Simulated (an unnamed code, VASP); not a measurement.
# One calculation of NaB, two programs

```
Na B
1.0
     0.00000    2.77887    2.77887
     2.77887    0.00000    2.77887
     2.77887    2.77887    0.00000
Na B
1 1
Direct
  0.00000 0.00000 0.00000
  0.50000 0.50000 0.50000
```

Alike in both runs: task single point; functional PBE; k mesh 1 × 1 × 1; occupations gaussian, width 0.1 eV; no spin polarisation.

|  | VASP | unnamed code |
| --- | --- | --- |
| version | VASP 6.6.1 | unnamed code |
| potentials or method | VASP PAW PBE potentials, release 64 (Na_pv, B) | scalar-relativistic, plane waves, PAW |
| plane-wave cutoff (eV) | 500 | 420 |
| valence electrons in the cell | 10 | 12 |

```csv
,VASP,unnamed code,unnamed code less VASP
pressure (GPa),4.0,4.0,+0.04
```

VASP's potentials hold 10 valence electrons a cell and the unnamed code's 12, so a difference there can come from the potentials and not from the codes. The unnamed code's warnings: optics on partly filled bands.

The k mesh is coarse, so the values compare programs but aren't converged.

How long it took:

- unnamed code: 5.3 s of wall time on 1 thread (processor not recorded), started by `dft run input.yaml --threads 1 --pin off --max-ram 1331MiB --backend cpu --events-out ev --progress --plain --runs-dir out`.

Each time is that of a single run on a host shared with other jobs, which can slow it. A run may also have computed things that aren't shown. The unnamed code was a development build. These times show the scale of the cost.
